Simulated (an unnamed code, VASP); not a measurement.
## NaWF3 in VASP and in the unnamed code

File INCAR:

```
SYSTEM = NaWF3
PREC = Accurate ; ENCUT = 600
EDIFF = 1E-7 ; ISMEAR = 0
SIGMA = 0.1 ; LREAL = .False.
LASPH = .True. ; NELM = 150
ALGO = Normal ; ISIF = 3
LWAVE = .False. ; LCHARG = .False.
ISPIN = 2 ; MAGMOM = 0 3.36 0.01 0.01 0.01
LORBIT = 11 ; LMAXMIX = 4
GGA = PE ; IBRION = 2
NSW = 90 ; EDIFFG = -0.04
```

Contents of KPOINTS:

```
regular mesh
0
Gamma
  4 4 4
  0 0 0
```

POSCAR

```
NaWF3
1.0
    4.3229637400      0.0000000000      0.0000000000
    0.0000000000      4.3229637400      0.0000000000
    0.0000000000      0.0000000000      4.3229637400
Na W F
1 1 3
Direct
    0.5000000000      0.5000000000      0.5000000000
    0.0000000000      0.0000000000      0.0000000000
    0.0000000000      0.5000000000      0.5000000000
    0.5000000000      0.0000000000      0.5000000000
    0.5000000000      0.5000000000      0.0000000000
```

Input for the unnamed code:

```yaml
crystal:
  lattice:
    - [4.32296374, 0.0, 0.0]
    - [0.0, 4.32296374, 0.0]
    - [0.0, 0.0, 4.32296374]
  atoms:
    - { symbol: Na, position: [0.5, 0.5, 0.5] }
    - { symbol: W, position: [0.0, 0.0, 0.0] }
    - { symbol: F, position: [0.0, 0.5, 0.5] }
    - { symbol: F, position: [0.5, 0.0, 0.5] }
    - { symbol: F, position: [0.5, 0.5, 0.0] }
basis:
  ecutwfc: 420
kpoints:
  mp_grid: { grid: [4, 4, 4] }
hamiltonian:
  xc: pbe
scf:
  occupations: { method: gaussian, width: 0.1 }
  lower_state_search: "off"
output:
  forces: true
  stress: true
  eigenvalues: true
  populations: true
magnetization:
  spin_polarized: true
relax:
  adjacent_minimum: "off"
  f_tol: 0.04
  max_steps: 70
  cell: { stress_tol: 0.4 }
```

Alike in both runs: task relaxation of cell and atoms; functional PBE; k mesh 4 × 4 × 4; occupations gaussian, width 0.1 eV; collinear spin.

|  | VASP | unnamed code |
| --- | --- | --- |
| version | VASP 6.6.1 | unnamed code |
| potentials or method | VASP PAW PBE potentials, release 64 (Na_pv, W_sv, F), cutoff 600 eV | scalar-relativistic, plane waves, PAW |
| valence electrons in the cell | 42 | 44 |

|  | VASP | unnamed code | unnamed code less VASP |
| --- | --- | --- | --- |
| gap on the k mesh at the Fermi level, each at its own relaxed structure (eV) | none | none | - |
| net moment per atom (μB) | 0.80 | 0.80 | 0.000 |
| size of the moment on the site where the two differ most (μB) | 3.16 | 3.05 | -0.113 |
| relaxed volume (Å³/atom) | 13.47 | 13.43 | -0.043 |
| relaxed cell length with the largest relative difference (Å) | 4.068 | 4.064 | -0.0044 |

Site moments also hang on the region over which each program counts them. A gap of «none» marks a metal or a gap that the smearing closes. VASP's potentials hold 42 valence electrons a cell and the unnamed code's 44, so a difference there can come from the potentials and not from the codes. The unnamed code's warnings: no starting moments.

The k mesh is coarse, so the values compare programs but aren't converged. Spin-orbit coupling is off throughout. Noted on VASP's run: the volume moved by over 15 %.

Cost of the runs:

|  | VASP | unnamed code |
| --- | --- | --- |
| wall time | not given | 18 s |
| run on | 1 core | 1 thread |
| processor | Intel Xeon 6975P-C (Granite Rapids) | Arm Neoverse V2 |
| launch command | `mpirun -np 1 vasp_std > vasp.out` | `dft run input.yaml --threads 1 --pin off --max-ram 2048MiB --backend cpu --events-out ev --progress --plain --runs-dir out` |

Each time is that of a single run on a shared host, so it is rough. The unnamed code's time covers its whole relaxation, of 7 steps. The unnamed code was a development build.
